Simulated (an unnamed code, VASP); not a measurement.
# LiNbO3: VASP beside the unnamed code

```xyz
10
Lattice="2.6116 1.5078 4.5983 -2.6116 1.5078 4.5983 0.0000 -3.0156 4.5983" Properties=species:S:1:pos:R:3 pbc="T T T"
Li    0.0000    0.0000    2.9740
Li    0.0000    0.0000    9.8714
Nb    0.0000    0.0000   -0.0613
Nb    0.0000    0.0000    6.8361
O    -0.6399   -1.5479    5.9670
O     1.6605    0.2198    5.9670
O    -1.0206    1.3281    5.9670
O     0.6399    1.4677    8.2661
O    -1.5910   -0.1797    8.2661
O     0.9511   -1.2880    8.2661
```

Alike in both runs: functional PBE; k mesh 6 × 6 × 6; occupations gaussian, width 0.05 eV; no spin polarisation.

The unnamed code relaxed the structure, and its values are those at the end. VASP's run is a single point on that final structure, the one shown.

|  | VASP | unnamed code |
| --- | --- | --- |
| version | VASP 6.6.1 | unnamed code |
| potentials or method | VASP PAW PBE potentials, release 64 (Li_sv, Nb_sv, O) | scalar-relativistic, plane waves, PAW |
| plane-wave cutoff (eV) | 750 | 420 |
| valence electrons in the cell | 68 | 68 |

The unnamed code gave:

```
gap on the k mesh at the Fermi level (eV) : 3.56
least direct gap on the mesh (eV)         : 3.58
pressure (GPa)                            : 0.5
rms of the force components (eV/Å)        : 0.001
```

Q: Which values does VASP return?

A: gap on the k mesh at the Fermi level (eV): 3.54; least direct gap on the mesh (eV): 3.57; pressure (GPa): 0.0; rms of the force components (eV/Å): 0.008.

The unnamed code's warnings: stress scf threshold loose.

How long it took:

|  | VASP | unnamed code |
| --- | --- | --- |
| wall time | not given | 51 s |
| run on | 1 core | 2 threads |
| processor | virtual AMD Turin | AMD EPYC 7R43 (Zen 3) |
| launch command | `mpirun -np 1 vasp_std > vasp.out` | `dft run input.yaml --threads 2 --pin off --max-ram 5120MiB --backend cpu --events-out ev --progress --plain --runs-dir out` |

Each run was timed once on a shared host, so it is rough. The unnamed code's time covers its whole relaxation, of 8 steps. The unnamed code was a development build.
